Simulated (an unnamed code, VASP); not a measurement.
Zr3Si2F in VASP and in the unnamed code

INCAR

```
SYSTEM = Zr3Si2F
PREC = Accurate
ENCUT = 520
EDIFF = 1E-6
ISMEAR = 0
SIGMA = 0.1
LREAL = .False.
LASPH = .True.
NELM = 80
ALGO = Normal
ISIF = 2
LWAVE = .False.
LCHARG = .False.
GGA = PE
NBANDS = 34
```

File KPOINTS:

```
Automatic mesh
0
Gamma
  6 6 2
  0 0 0
```

The input POSCAR:

```
Zr3Si2F
1.0
    3.4924723000      0.0000000000      0.0000000000
    0.0000000000      3.4924723000      0.0000000000
    0.0000000000      0.0000000000      8.2200350400
Zr Si F
3 2 1
Direct
    0.0000000000      0.0000000000      0.2933384500
    0.0000000000      0.0000000000      0.7066615500
    0.5000000000      0.5000000000      0.0000000000
    0.5000000000      0.0000000000      0.1433060500
    0.0000000000      0.5000000000      0.8566939500
    0.5000000000      0.5000000000      0.5000000000
```

Input for the unnamed code:

```yaml
crystal:
  lattice:
    - [3.4924723, 0.0, 0.0]
    - [0.0, 3.4924723, 0.0]
    - [0.0, 0.0, 8.22003504]
  atoms:
    - { symbol: Zr, position: [0.0, 0.0, 0.29333845] }
    - { symbol: Zr, position: [0.0, 0.0, 0.70666155] }
    - { symbol: Zr, position: [0.5, 0.5, 0.0] }
    - { symbol: Si, position: [0.5, 0.0, 0.14330605] }
    - { symbol: Si, position: [0.0, 0.5, 0.85669395] }
    - { symbol: F, position: [0.5, 0.5, 0.5] }
basis:
  ecutwfc: 420
kpoints:
  mp_grid: { grid: [6, 6, 2] }
hamiltonian:
  xc: pbe
scf:
  occupations: { method: gaussian, width: 0.1 }
  lower_state_search: "off"
output:
  forces: true
  stress: true
  eigenvalues: true
```

Change from the starting cell: species swapped into the CsLi2I3 type (P-4m2, No. 115).

Alike in both runs: task single point; functional PBE; k mesh 6 × 6 × 2; occupations gaussian, width 0.1 eV; no spin polarisation.

|  | VASP | unnamed code |
| --- | --- | --- |
| version | VASP 6.6.1 | unnamed code |
| potentials or method | VASP PAW PBE potentials, release 64 (Zr_sv, Si, F) | scalar-relativistic, plane waves, PAW |
| plane-wave cutoff (eV) | 520 | 420 |
| valence electrons in the cell | 51 | 51 |

VASP gave:

| Item | Value |
| --- | --- |
| gap on the k mesh at the Fermi level (eV) | none |
| rms of the force components (eV/Å) | 2.443 |

Question: Which values does the unnamed code return?

Answer: gap on the k mesh at the Fermi level (eV): none; rms of the force components (eV/Å): 2.429.

Atom by atom the forces differ by 0.015 eV/Å (rms over components). A gap of «none» marks a metal or a gap that the smearing closes. The functional is the same, so the differences come from potentials, cutoffs and numerics.

The k mesh is coarse, so the values compare programs but aren't converged.

Run times:

|  | VASP | unnamed code |
| --- | --- | --- |
| wall time | not given | 5.8 s |
| run on | 1 core | 1 thread |
| processor | Intel Xeon 6975P-C (Granite Rapids) | Arm Neoverse V1 |
| launch command | `mpirun -np 1 vasp_std > vasp.out` | `dft run input.yaml --threads 1 --pin off --max-ram 2560MiB --backend cpu --events-out ev --progress --plain --runs-dir out` |

Each time is that of a single run on a host shared with other jobs, which can slow it. A time includes anything else that the run computed. The unnamed code was a development build. These times show the scale of the cost.
